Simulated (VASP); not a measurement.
La2PdS4, 14 atoms in the cell. The structure is orthorhombic, space group Fdd2 (No. 43). Conventional cell: a = 11.131 Å, b = 13.646 Å, c = 8.699 Å, α = 90.00°, β = 90.00°, γ = 90.00°. Within 3.9 Å of S (site symmetry 1) lie 4 La at 2.87 to 2.93 Å and 7 S at 3.50 to 3.70 Å and 2 Pd at 3.76 to 3.87 Å. Within 3.3 Å of S (site symmetry 1) lie 2 Pd at 2.47 to 2.69 Å and 3 La at 2.85 to 2.94 Å. Within 3.3 Å of Pd (site symmetry 2) lie 4 S at 2.47 to 2.69 Å and 2 La at 3.21 Å. La (site symmetry 1) has 7 S at 2.85 to 2.94 Å and 3 Pd at 3.21 to 3.84 Å within 3.9 Å. 

* Program: VASP 6.6.1
* Task: single point
* Functional: LDA
* Potentials or basis: VASP PAW LDA potentials, release 64 (S, Pd, La)
* Cutoff: 500 eV
* k mesh: 6 × 6 × 6
* Occupations: fermi-dirac, width 0.0656 eV
* Spin: no spin polarisation
* Dipole correction: no
* Charge: -1
* Further INCAR settings: ALGO = Normal; EDIFF = 1e-06; NBANDS = 69; NELECT = 113.0

Potentials or basis: VASP PAW LDA potentials, release 64 (S, Pd, La).

Run with:

```console
$ cat potpaw_LDA.64/S/POTCAR potpaw_LDA.64/Pd/POTCAR potpaw_LDA.64/La/POTCAR > POTCAR
$ mpirun -np 4 vasp_std > vasp.out
```

Hardware: 4 MPI ranks on AMD EPYC 7R13 Processor (Zen 3), with other jobs on the host.

Question: How long does it take, and how much memory?

Answer: It took 6.7 min on 4 MPI ranks on AMD EPYC 7R13 Processor (Zen 3) (shared host), peak memory 0.9 GiB a rank. Counts: scf iterations 17, k points 46.
